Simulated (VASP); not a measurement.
# TiN (Fm-3m) in VASP: notebook

Runs on TiN. Level: LDA. Tasks: single point, relaxation of cell and atoms.

All numbers are computed with VASP 6.6.1; they aren't measurements. Logs are shortened: lines on timing, memory, paths and dates and some standing lists are left out, and cuts for length are marked.

**1. The cell of the first run**

Symmetry: Fm-3m, No. 225, cubic system. The conventional cell has a = 4.173 Å, b = 4.173 Å, c = 4.173 Å, α = 90.00°, β = 90.00°, γ = 90.00°. Within 2.8 Å of Ti (site symmetry m-3m) lie 6 N at 2.09 Å. N (site symmetry m-3m) has 6 Ti at 2.09 Å within 2.8 Å.

**2. Single point, LDA**

INCAR

```
PREC = Accurate
ENCUT = 600
EDIFF = 1E-6
ISMEAR = 0
SIGMA = 0.1
LREAL = F
LASPH = T
NELM = 120
ALGO = Normal
ISIF = 2
LWAVE = F
LCHARG = F
GGA = CA
NBANDS = 16
GGA_COMPAT = F
```

KPOINTS

```
Automatic mesh
0
Gamma
  8 8 8
```

POSCAR

```
TiN
1.0
    0.0000000000      2.0864398281      2.0864398281
    2.0864398281      0.0000000000      2.0864398281
    2.0864398281      2.0864398281      0.0000000000
Ti N
1 1
Direct
    0.0000000000      0.0000000000      0.0000000000
    0.5000000000      0.5000000000      0.5000000000
```

Potentials or basis: VASP PAW LDA potentials, release 64 (Ti_sv, N).

Command:

```
> cat potpaw_LDA.64/Ti_sv/POTCAR potpaw_LDA.64/N/POTCAR > POTCAR
> mpirun -np 1 vasp_std > vasp.out
```

OUTCAR:

```text
PREC = Accurate
   ENCUT = 600
   EDIFF = 1E-6
   ISMEAR = 0
   LREAL = F
   LASPH = T
   NELM = 120
   ISIF = 2
   GGA = CA

 ion  position               nearest neighbor table
   1  0.000  0.000  0.000-   2 2.09   2 2.09   2 2.09   2 2.09   2 2.09   2 2.09
   2  0.500  0.500  0.500-   1 2.09   1 2.09   1 2.09   1 2.09   1 2.09   1 2.09

  LATTYP: Found a face centered cubic cell.
 ALAT       =     4.1728796562

  Lattice vectors:

 A1 = (   0.0000000000,   2.0864398281,   2.0864398281)
 A2 = (   2.0864398281,   0.0000000000,   2.0864398281)
 A3 = (   2.0864398281,   2.0864398281,   0.0000000000)

Analysis of symmetry for initial positions (statically):
=====================================================================
 Subroutine PRICEL returns:
 Original cell was already a primitive cell.

 Routine SETGRP: Setting up the symmetry group for a
 face centered cubic supercell.

 Subroutine GETGRP returns: Found 48 space group operations
 (whereof 48 operations were pure point group operations)
 out of a pool of 48 trial point group operations.

The static configuration has the point symmetry O_h .

Analysis of symmetry for dynamics (positions and initial velocities):
=====================================================================
 Subroutine PRICEL returns:
 Original cell was already a primitive cell.

 Routine SETGRP: Setting up the symmetry group for a
 face centered cubic supercell.

 Subroutine GETGRP returns: Found 48 space group operations
 (whereof 48 operations were pure point group operations)
 out of a pool of 48 trial point group operations.

The dynamic configuration has the point symmetry O_h .

 Subroutine INISYM returns: Found 48 space group operations
 (whereof 48 operations are pure point group operations),
 and found     1 'primitive' translations

----------------------------------------------------------------------------------------

                                     Primitive cell

  volume of cell :      18.1655

  direct lattice vectors                    reciprocal lattice vectors
     0.000000000  2.086439828  2.086439828    -0.239642665  0.239642665  0.239642665
     2.086439828  0.000000000  2.086439828     0.239642665 -0.239642665  0.239642665
     2.086439828  2.086439828  0.000000000     0.239642665  0.239642665 -0.239642665

  length of vectors
     2.950671502  2.950671502  2.950671502     0.415073271  0.415073271  0.415073271

  position of ions in fractional coordinates (direct lattice)
     0.000000000  0.000000000  0.000000000
[... 73 lines left out ...]
   LNONCOLLINEAR =      F non collinear calculations
   LSORBIT =      F    spin-orbit coupling
   LASPH  =      T    aspherical Exc in radial PAW
   ENCUT  =  600.0 eV  44.10 Ry    6.64 a.u.   5.89  5.89  5.89*2*pi/ulx,y,z
   NELM   =    120;   NELMIN=  2; NELMDL= -5     # of ELM steps
   EDIFF  = 0.1E-05   stopping-criterion for ELM
   LREAL  =      F    real-space projection
   EDIFFG = 0.1E-04   stopping-criterion for IOM
   NSW    =      0    number of steps for IOM
   IBRION =     -1    ionic relax: 0-MD 1-quasi-New 2-CG
   NFREE  =      0    steps in history (QN), initial steepest desc. (CG)
   ISIF   =      2    stress and relaxation
   ISYM   =      2    0-nonsym 1-usesym 2-fastsym
   POTIM  = 0.5000    time-step for ionic-motion
   TEBEG  =    0.0;   TEEND  =   0.0 temperature during run
   PSTRESS=    0.0 pullay stress
   NELECT =      17.0000    total number of electrons
   NUPDOWN=      -1.0000    fix difference up-down
   EMIN   =  10.00;   EMAX   =-10.00  energy-range for DOS
   EFERMI =   0.00;   METHOD = LEGACY
   ISMEAR =     0;   SIGMA  =   0.10  broadening in eV -4-tet -1-fermi 0-gaus
   EFERMI_NEDOS =   21; number of points for ismear=-14 and -15
   IALGO  =     38    algorithm
   IMIX   =      4    mixing-type and parameters
     AMIX     =   0.40;   BMIX     =  1.00
     AMIX_MAG =   1.60;   BMIX_MAG =  1.00
  volume/ion in A,a.u.               =       9.08        61.29
  Fermi-wavevector in a.u.,A,eV,Ry     =   1.601309  3.026036 34.887951  2.564192
  Thomas-Fermi vector in A             =   2.698308
   LORBIT       =      0    0 simple, 1 ext, 2 COOP (PROOUT), +10 PAW based schemes
   GGA     = CA    functional components
   LHFCALC =     F    Hartree Fock is set to
   AEXX    =    0.0000 exact exchange contribution
   IVDW    =     0    specifies the selected vdW correction
   LEPSILON=     F    determine dielectric tensor
   LRPA    =     F    only Hartree local field effects (RPA)
 non-spin polarized calculation
 Gauss-broadening in eV      SIGMA  =   0.10
  energy-cutoff  :      600.00
  volume of cell :       18.17
 maximum number of plane-waves:       620
   NGX = 11   NGY = 11   NGZ = 11

 number of electron      16.9999996 magnetization

 Free energy of the ion-electron system (eV)
  ---------------------------------------------------
  ext. energy  EPLUGINS =         0.00000000
  ---------------------------------------------------
  free energy    TOTEN  =       -21.66201058 eV

  energy without entropy =      -21.65358593  energy(sigma->0) =      -21.65779826

 E-fermi :  11.8721     XC(G=0): -13.6422

 val. band max:       11.8651118409   @ k =   0.3750   0.1250   0.0000
 cond. band min:      11.8968023939   @ k =  -0.3750   0.3750   0.1250
 fundamental gap:      0.0316905530
 Fermi energy:        11.8720803471

 k-point     1 :       0.0000    0.0000    0.0000
  band No.  band energies     occupation
      1     -45.2090      2.00000
      2     -21.5258      2.00000
      3     -21.5258      2.00000
      4     -21.5258      2.00000
      5      -5.2773      2.00000
      6       9.7892      2.00000
[... 433 lines left out ...]
      3     -21.7916      2.00000
      4     -21.6599      2.00000
      5      -2.9230      2.00000
      6       4.5034      2.00000
[... 8 lines left out ...]
     15      25.1636      0.00000
     16      26.1847      0.00000

 [... further k-points ...]
[... 5 lines left out ...]
  --------------------------------------------------------------------------------------
  -------------------------------------------------------------------------------------
  Total        0.1043152      0.1043152      0.1043152      0.0000000     -0.0000000      0.0000000
  in kB        9.2004863      9.2004863      9.2004863      0.0000000     -0.0000000      0.0000000
  external PRESSURE =       9.2004863 kB  Pullay stress =       0.0000000 kB

 VOLUME and BASIS-vectors are now :
 -----------------------------------------------------------------------------
  energy-cutoff  :      600.00
  volume of cell :       18.17
      direct lattice vectors                 reciprocal lattice vectors
     0.000000000  2.086439828  2.086439828    -0.239642665  0.239642665  0.239642665
     2.086439828  0.000000000  2.086439828     0.239642665 -0.239642665  0.239642665
     2.086439828  2.086439828  0.000000000     0.239642665  0.239642665 -0.239642665

 POSITION                                       TOTAL-FORCE (eV/Angst)
 -----------------------------------------------------------------------------------
      0.00000      0.00000      0.00000         0.000000      0.000000      0.000000
      2.08644      2.08644      2.08644         0.000000      0.000000     -0.000000
 -----------------------------------------------------------------------------------
    total drift:                                0.000000     -0.000000     -0.000000

  FREE ENERGIE OF THE ION-ELECTRON SYSTEM (eV)
  ---------------------------------------------------
  free  energy   TOTEN  =       -21.6620105808 eV

  energy  without entropy=      -21.6535859310  energy(sigma->0) =      -21.65779826
```

stdout:

```text
POSCAR found type information on POSCAR TiN
 POSCAR found :  2 types and       2 ions
 scaLAPACK will be used
 LDA part: xc-table for (Slater(with rela. corr.)+CA(PZ))
 , standard interpolation
 POSCAR, INCAR and KPOINTS ok, starting setup
 FFT: planning ... GRIDC
 FFT: planning ... GRID_SOFT
 FFT: planning ... GRID
 WAVECAR not read
 entering main loop
```

Run time: 10 s. Hardware: 1 thread of Intel Xeon (Emerald Rapids), shared host; peak memory 0.13 GiB.

Results:

```yaml
Free_energy: -21.6620 eV
Pressure: 0.9 GPa
Band_gap_on_the_k_mesh: zero (an odd number of electrons rules out a gap without spin polarisation)
```

Caveat: an odd number of electrons without spin polarisation forces a metal; a magnetic or distorted state may lie lower.

**3. Single point, LDA**

This run uses another cell than the first one, of 9.33 Å³/atom.

INCAR

```
PREC     = Accurate       # precision mode
ENCUT    = 600            # plane-wave cutoff, eV
EDIFF    = 1E-6           # SCF threshold, eV
ISMEAR   = 0              # smearing method
SIGMA    = 0.1            # smearing width, eV
LREAL    = F              # projectors in reciprocal space
LASPH    = T              # aspherical terms in the spheres
NELM     = 120            # most SCF steps
ALGO     = Normal         # electronic algorithm
ISIF     = 2              # what is computed and relaxed
LWAVE    = F              # write WAVECAR
LCHARG   = F              # write CHGCAR
GGA      = CA             # functional
NBANDS   = 16             # bands
GGA_COMPAT= F
```

KPOINTS is that of step 2.

POSCAR

```
TiN
1.0
    0.0000000000      2.1050000000      2.1050000000
    2.1050000000      0.0000000000      2.1050000000
    2.1050000000      2.1050000000      0.0000000000
Ti N
1 1
Direct
    0.0000000000      0.0000000000      0.0000000000
    0.5000000000      0.5000000000      0.5000000000
```

Potentials or basis: VASP PAW LDA potentials, release 64 (Ti_sv, N).

Command:

```
> cat potpaw_LDA.64/Ti_sv/POTCAR potpaw_LDA.64/N/POTCAR > POTCAR
> mpirun -np 1 vasp_std > vasp.out
```

Wall time 12 s (1 thread of Intel Xeon (Emerald Rapids), shared host); peak memory 0.13 GiB.

Results (log left out):

```
Free energy            : -21.6530 eV
Pressure               : -7.2 GPa
Band gap on the k mesh : zero (an odd number of electrons rules out a gap without spin polarisation)
```

Levels at points of the mesh, in eV from the Fermi level:
| k point | band 5 | band 6 | band 7 | band 8 | band 9 | band 10 | band 11 | band 12 | band 13 | band 14 |
| --- | --- | --- | --- | --- | --- | --- | --- | --- | --- | --- |
| (0.00, 0.00, 0.00) | -16.99 | -2.05 | -2.05 | -2.05 | -0.67 | -0.67 | -0.67 | 0.57 | 0.57 | 5.80 |
| (0.50, 0.00, 0.00) | -14.36 | -8.21 | -5.61 | -5.61 | 1.74 | 1.74 | 2.44 | 5.92 | 5.92 | 6.21 |
| (0.50, 0.50, 0.00) | -15.55 | -5.83 | -3.23 | -3.23 | -3.21 | 1.68 | 2.47 | 2.47 | 3.83 | 10.88 |

Caveat: the cell stands under tension; an odd number of electrons without spin polarisation forces a metal; a magnetic or distorted state may lie lower.

**4. Relaxation of cell and atoms, LDA**

INCAR

```
ALGO = Normal ; EDIFF = 1E-7
EDIFFG = -0.002 ; ENCUT = 600
GGA = CA ; GGA_COMPAT = F
IBRION = 2 ; ISIF = 3
ISMEAR = 0 ; LASPH = T
LCHARG = F ; LREAL = F
LWAVE = F ; NELM = 120
NELMIN = 4 ; NSW = 100
PREC = Accurate ; SIGMA = 0.1
```

KPOINTS

```
k-points
0
Gamma
  18 18 18
```

POSCAR

```
TiN
1.0
    0.0000000000      2.0864398281      2.0864398281
    2.0864398281      0.0000000000      2.0864398281
    2.0864398281      2.0864398281      0.0000000000
Ti N
1 1
Direct
    0.0000000000      0.0000000000      0.0000000000
    0.5000000000      0.5000000000      0.5000000000
```

Command:

```
> cat potpaw_LDA.64/Ti_sv/POTCAR potpaw_LDA.64/N/POTCAR > POTCAR
> mpirun -np 1 vasp_std > vasp.out
```

It took 97 s on 1 thread of Intel Xeon 8481C, shared host; peak memory 0.18 GiB.

It converged, with:

```
Free energy                           : -21.6738 eV
Relaxed volume                        : 9.10 Å³/atom
Relaxed cell                          : a = 2.953 Å, b = 2.953 Å, c = 2.953 Å, α = 60.00°, β = 60.00°, γ = 60.00°
Space group after relaxing (to 0.1 Å) : Fm-3m (No. 225)
Energy gained by relaxing             : 0.0 meV/atom
Ionic steps                           : 3
Pressure after relaxing               : 0.0 GPa
Band gap on the k mesh                : zero (an odd number of electrons rules out a gap without spin polarisation)
```

Final structure:
```xyz
2
Lattice="0.0000 2.0880 2.0880 2.0880 0.0000 2.0880 2.0880 2.0880 0.0000" Properties=species:S:1:pos:R:3 pbc="T T T"
Ti    0.0000    0.0000    0.0000
N     2.0880    2.0880    2.0880
```

Levels at points of the mesh, in eV from the Fermi level:
| k point | band 7 | band 8 | band 9 | band 10 | band 11 | band 12 |
| --- | --- | --- | --- | --- | --- | --- |
| (0.00, 0.00, 0.00) | -2.05 | -2.05 | -0.68 | -0.68 | -0.68 | 0.61 |
| (0.50, 0.00, 0.00) | -5.72 | -5.72 | 1.82 | 1.82 | 2.56 | 6.14 |
| (0.50, 0.50, 0.00) | -3.30 | -3.24 | -3.24 | 1.76 | 2.59 | 2.59 |

Caveat: an odd number of electrons without spin polarisation forces a metal; a magnetic or distorted state may lie lower.

**5. Relaxation of cell and atoms, LDA**

This run uses another cell than the first one, of 9.33 Å³/atom.

INCAR

```
SYSTEM = TiN
PREC = Accurate
ENCUT = 600
EDIFF = 1E-7
ISMEAR = 0
SIGMA = 0.1
LREAL = .FALSE.
LASPH = .TRUE.
NELM = 120
ALGO = Normal
ISIF = 3
LWAVE = .FALSE.
LCHARG = .FALSE.
GGA = CA
IBRION = 2
NSW = 100
EDIFFG = -0.05
GGA_COMPAT = .FALSE.
NELMIN = 4
```

KPOINTS

```
Automatic mesh
0
G
  8 8 8
  0 0 0
```

POSCAR

```
TiN
1.0
    0.0000000000      2.1050000000      2.1050000000
    2.1050000000      0.0000000000      2.1050000000
    2.1050000000      2.1050000000      0.0000000000
Ti N
1 1
Direct
    0.0000000000      0.0000000000      0.0000000000
    0.5000000000      0.5000000000      0.5000000000
```

Command:

```
> cat potpaw_LDA.64/Ti_sv/POTCAR potpaw_LDA.64/N/POTCAR > POTCAR
> mpirun -np 1 vasp_std > vasp.out
```

It took 13 s on 1 thread of Intel Xeon 8481C, shared host; peak memory 0.14 GiB.

Results (log left out):

- Free energy: -21.6629 eV
- Relaxed volume: 9.11 Å³/atom
- Relaxed cell: a = 2.954 Å, b = 2.954 Å, c = 2.954 Å, α = 60.00°, β = 60.00°, γ = 60.00°
- Space group after relaxing (to 0.1 Å): Fm-3m (No. 225)
- Energy gained by relaxing: 5.0 meV/atom
- Ionic steps: 3
- Pressure after relaxing: -0.1 GPa
- Band gap on the k mesh: zero (an odd number of electrons rules out a gap without spin polarisation)

The path:
```tsv
step	energy change (eV)	largest force (eV/Å)	pressure (GPa)	volume (Å³)
1	0.0000	0.0000	-7.14	18.65
2	0.0154	0.0000	12.66	17.56
3	-0.0099	0.0000	-0.07	18.22
```

Final structure:
```cif
data_structure
_symmetry_space_group_name_H-M 'P 1'
_symmetry_Int_Tables_number 1
_cell_length_a 2.9537
_cell_length_b 2.9537
_cell_length_c 2.9537
_cell_angle_alpha 60.000
_cell_angle_beta 60.000
_cell_angle_gamma 60.000
_cell_volume 18.22
loop_
_atom_site_label
_atom_site_type_symbol
_atom_site_fract_x
_atom_site_fract_y
_atom_site_fract_z
_atom_site_occupancy
Ti1 Ti 0.00000 0.00000 0.00000 1
N1 N 0.50000 0.50000 0.50000 1
```

Levels at points of the mesh, in eV from the Fermi level:
```csv
k point,band 7,band 8,band 9,band 10,band 11,band 12
"(0.00, 0.00, 0.00)",-2.08,-2.08,-0.70,-0.70,-0.70,0.59
"(0.50, 0.00, 0.00)",-5.74,-5.74,1.80,1.80,2.53,6.11
"(0.50, 0.50, 0.00)",-3.32,-3.27,-3.27,1.74,2.57,2.57
```

Caveat: an odd number of electrons without spin polarisation forces a metal; a magnetic or distorted state may lie lower.

**6. The runs side by side**

| task | cell | k mesh | gap on the mesh (eV) | pressure (GPa) | relaxed volume (Å³/atom) |
| --- | --- | --- | --- | --- | --- |
| single point | a = 2.951 Å, angles 60.0°, 2 atoms | 8 × 8 × 8 | none | 0.9 | - |
| single point | a = 2.977 Å, angles 60.0°, 2 atoms | 8 × 8 × 8 | none | -7.2 | - |
| relaxation of cell and atoms | relaxed from a = 2.951 Å, angles 60.0°, 2 atoms | 18 × 18 × 18 | none | 0.0 | 9.10 |
| relaxation of cell and atoms | relaxed from a = 2.977 Å, angles 60.0°, 2 atoms | 8 × 8 × 8 | none | -0.1 | 9.11 |

Alike in all rows: level LDA; potentials or basis VASP PAW LDA potentials, release 64 (Ti_sv, N); no spin polarisation; cutoff (eV) 600; smearing gaussian 0.1 eV.

Caveats: an odd number of electrons without spin polarisation forces a metal; a magnetic or distorted state may lie lower; the cell stands under tension (at least some runs).

Absolute energies hang on the potentials; compare differences alone.

The gap in the log of VASP goes by the Fermi energy; the results here count the filled bands.